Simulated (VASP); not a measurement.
Input of a VASP 6.6.1 run:

File INCAR:

```
SYSTEM = Zn
ALGO     = Normal         ! electronic algorithm
EDIFF    = 1E-7           ! SCF threshold, eV
EDIFFG   = -0.01          ! ionic threshold
ENCUT    = 500            ! plane-wave cutoff, eV
GGA      = PE             ! functional
GGA_COMPAT= .False.      
IBRION   = 2              ! ionic algorithm
ISIF     = 3              ! what is computed and relaxed
ISMEAR   = 0              ! smearing method
LASPH    = .True.         ! aspherical terms in the spheres
LCHARG   = .False.        ! write CHGCAR
LREAL    = .False.        ! projectors in reciprocal space
LWAVE    = .False.        ! write WAVECAR
NELM     = 120            ! most SCF steps
NELMIN   = 4            
NSW      = 100            ! ionic steps
PREC     = Accurate       ! precision mode
SIGMA    = 0.1            ! smearing width, eV
```

KPOINTS

```
k-points
0
Gamma
  28 28 28
  0 0 0
```

The input POSCAR:

```
Zn
1.0
   -1.3739567912      1.3739567912      2.0902748231
    1.3739567912     -1.3739567912      2.0902748231
    1.3739567912      1.3739567912     -2.0902748231
Zn
1
Direct
    0.0000000000      0.0000000000      0.0000000000
```

Potentials or basis: VASP PAW PBE potentials, release 64 (Zn).

Command:

```console
$ cat potpaw_PBE.64/Zn/POTCAR > POTCAR
$ mpirun -np 1 vasp_std > vasp.out
```

Estimate the relaxed volume.

15.22 Å³/atom.

Predict the space group after relaxing (to 0.1 Å).

Fm-3m (No. 225).

Step by step:
| step | energy change (eV) | largest force (eV/Å) | pressure (GPa) | volume (Å³) |
| --- | --- | --- | --- | --- |
| 1 | 0.0000 | 0.0000 | -2.06 | 15.78 |
| 2 | -0.0085 | 0.0000 | -0.34 | 15.32 |
| 3 | -0.0105 | 0.0000 | 1.04 | 15.01 |
| 4 | -0.0131 | 0.0000 | 0.43 | 15.13 |
| 5 | -0.0135 | 0.0000 | -0.48 | 15.32 |
| 6 | -0.0139 | 0.0000 | -0.13 | 15.25 |
| 7 | -0.0139 | 0.0000 | -0.09 | 15.24 |
| 8 | -0.0139 | 0.0000 | 0.00 | 15.22 |

Run time: the PBE cell relaxation behind this took 27 min of wall time on one MPI rank of virtual AMD Turin. The host was shared with other jobs, which can slow a run.
